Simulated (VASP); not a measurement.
A run of VASP 6.6.1:

File INCAR:

```
PREC     = Accurate       # precision mode
ENCUT    = 400            # plane-wave cutoff, eV
EDIFF    = 1E-6           # SCF threshold, eV
ISMEAR   = 0              # smearing method
SIGMA    = 0.05           # smearing width, eV
LREAL    = False          # projectors in reciprocal space
LASPH    = True           # aspherical terms in the spheres
NELM     = 120            # most SCF steps
ALGO     = Normal         # electronic algorithm
ISIF     = 2              # what is computed and relaxed
LWAVE    = False          # write WAVECAR
LCHARG   = False          # write CHGCAR
LDIPOL   = True         
IDIPOL   = 3            
DIPOL    = 0.5 0.5 0.391
GGA      = PE             # functional
IVDW     = 12             # dispersion correction
NBANDS   = 35             # bands
GGA_COMPAT= False        
NELMDL   = -8
```

File KPOINTS:

```
Automatic mesh
0
Gamma
  9 9 1
```

The input POSCAR:

```
WSeS
1.0
    3.2215140544      0.0000000000      0.0000000000
   -1.6107570272      2.7899130098      0.0000000000
    0.0000000000      0.0000000000     24.0220193920
W S Se
2 2 2
Direct
    0.0000000000      0.0000000000      0.2588655007
    1.0000000000      2.0000000000      0.5286600417
    0.3333333333      0.6666666667      0.3230789872
    0.6666666667      1.3333333333      0.5928735282
    0.3333333333      0.6666666667      0.1873281312
    0.6666666667      1.3333333333      0.4571226722
```

Potentials or basis: VASP PAW PBE potentials, release 64 (W_sv, S, Se).

The run is started by

```sh
$ cat potpaw_PBE.64/W_sv/POTCAR potpaw_PBE.64/S/POTCAR potpaw_PBE.64/Se/POTCAR > POTCAR
$ mpirun -np 1 vasp_std > vasp.out
```

Hardware: 1 thread of Intel Xeon 8259CL (shared host).

**Question.** How long does it take, and how much memory?

**Answer.** Wall time 3.7 min on 1 thread of Intel Xeon 8259CL, on a shared host, peak memory 0.32 GiB. Counts: scf iterations 28, k points 12.
